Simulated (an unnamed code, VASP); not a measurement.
**Two plane-wave programs on W3O**

```xyz
8
Lattice="5.2753 0.0000 0.0000 0.0000 5.2753 0.0000 0.0000 0.0000 4.8845" Properties=species:S:1:pos:R:3 pbc="T T T"
W     2.6376    3.9564    0.0000
W     0.0000    2.6376    3.6634
W     1.3188    0.0000    2.4423
W     2.6376    1.3188    0.0000
W     0.0000    2.6376    1.2211
W     3.9564    0.0000    2.4423
O     2.6376    2.6376    2.4423
O     0.0000    0.0000    0.0000
```

Change from the starting cell: strain +0.080 along x and y, +0.000 along z, atoms carried along.

Alike in both runs: task single point; functional PBE; k mesh 8 × 8 × 8; occupations gaussian, width 0.15 eV; no spin polarisation.

|  | VASP | unnamed code |
| --- | --- | --- |
| version | VASP 6.6.1 | unnamed code |
| potentials or method | VASP PAW PBE potentials, release 64 (W_sv, O) | scalar-relativistic, plane waves, PAW |
| plane-wave cutoff (eV) | 520 | 420 |
| valence electrons in the cell | 96 | 96 |

VASP gave:

| Property | Result |
| --- | --- |
| gap on the k mesh at the Fermi level (eV) | none |
| pressure (GPa) | -26.2 |
| traceless stress, the component that is largest in VASP (GPa) | 3.46 |
| rms of the force components (eV/Å) | 0.245 |

Task: Which values does the unnamed code return?

Result: gap on the k mesh at the Fermi level (eV): none; pressure (GPa): -26.5; traceless stress, the component that is largest in VASP (GPa): 3.16; rms of the force components (eV/Å): 0.244.

Atom by atom the forces differ by 0.001 eV/Å (rms over components). A gap of «none» marks a metal or a gap that the smearing closes. The functional is the same, so the differences come from potentials, cutoffs and numerics.

Spin-orbit coupling is off throughout.

Cost of the runs:

|  | VASP | unnamed code |
| --- | --- | --- |
| wall time | not given | 31 s |
| run on | 1 core | 2 threads |
| processor | virtual AMD Turin | Intel Xeon at 2.5 GHz (Skylake/Cascade Lake) |
| launch command | `mpirun -np 1 vasp_std > vasp.out` | `dft run input.yaml --threads 2 --pin off --max-ram 5120MiB --backend cpu --events-out ev --progress --plain --runs-dir out` |

Each run was timed once on a host shared with other jobs, which can slow it. A time includes anything else that the run computed. The unnamed code was a development build.
